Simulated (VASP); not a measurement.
Crystal: Al3S4I.

```
CELL_PARAMETERS angstrom
-3.79379 3.79379 3.79379
3.79379 -3.79379 3.79379
3.79379 3.79379 -3.79379
ATOMIC_POSITIONS crystal
Al 0.00000 0.50000 0.50000
Al 0.50000 0.00000 0.50000
Al 0.50000 0.50000 0.00000
S 0.56035 0.56035 0.56035
S 0.00000 0.00000 0.43965
S 0.00000 0.43965 0.00000
S 0.43965 0.00000 0.00000
I 0.00000 0.00000 0.00000
```

The cell was generated, and may not be a known phase.

```yaml
Program: VASP 6.6.1
Task: relaxation of cell and atoms
Functional: PBE
Potentials_or_basis: VASP PAW PBE potentials, release 64 (Al, S, I)
Cutoff: 500 eV
k_mesh: 2 × 2 × 2
Occupations: gaussian, width 0.15 eV
Spin: no spin polarisation
```

At the start: pressure -8.2 GPa; volume 27.30 Å³/atom.

**Question.** Where does the relaxation end?

**Answer.** Over 10 steps the energy falls by 335.7 meV/atom and the volume is 19.07 Å³/atom (-30.1 %); space group I-43m (No. 217, to 0.1 Å) before and after.

Step by step:
| step | energy change (eV) | largest force (eV/Å) | pressure (GPa) | volume (Å³) |
| --- | --- | --- | --- | --- |
| 1 | 0.0000 | 0.0404 | -8.22 | 218.41 |
| 2 | -1.7367 | 0.7850 | -3.97 | 177.05 |
| 3 | -1.9228 | 1.1959 | -0.60 | 164.52 |
| 4 | -1.9256 | 1.2660 | 0.03 | 162.69 |
| 5 | -2.2272 | 1.0852 | 0.42 | 157.75 |
| 6 | -2.5797 | 0.1813 | 3.97 | 143.54 |
| 7 | -2.5952 | 0.3712 | 3.00 | 146.10 |
| 8 | -2.6662 | 0.0305 | -1.54 | 156.41 |
| 9 | -2.6815 | 0.0975 | -0.30 | 153.13 |
| 10 | -2.6855 | 0.0662 | -0.14 | 152.58 |

Final structure:
```yaml
crystal:
  lattice:
    - [-3.36623, 3.36623, 3.36623]
    - [3.36623, -3.36623, 3.36623]
    - [3.36623, 3.36623, -3.36623]
  atoms:
    - { symbol: Al, position: [0.00000, 0.50000, 0.50000] }
    - { symbol: Al, position: [0.50000, 0.00000, 0.50000] }
    - { symbol: Al, position: [0.50000, 0.50000, 0.00000] }
    - { symbol: S, position: [0.51494, 0.51494, 0.51494] }
    - { symbol: S, position: [0.00000, 0.00000, 0.48506] }
    - { symbol: S, position: [0.00000, 0.48506, 0.00000] }
    - { symbol: S, position: [0.48506, 0.00000, 0.00000] }
    - { symbol: I, position: [0.00000, 0.00000, 0.00000] }
```

Caveat: the k points lie up to 0.66 Å⁻¹ apart in the final cell; the volume moved by over 15 % at a fixed basis, so the end points are rough; the relaxation stopped at a loose force limit of 0.08 eV/Å, so its end isn't a converged minimum.

Timing: the PBE cell relaxation behind this (8 atoms in its input) took 3.6 min (wall time) on one MPI rank of Intel Xeon (Emerald Rapids). Launch command: `mpirun -np 1 vasp_std > vasp.out`. The host was shared, so the time is rough.
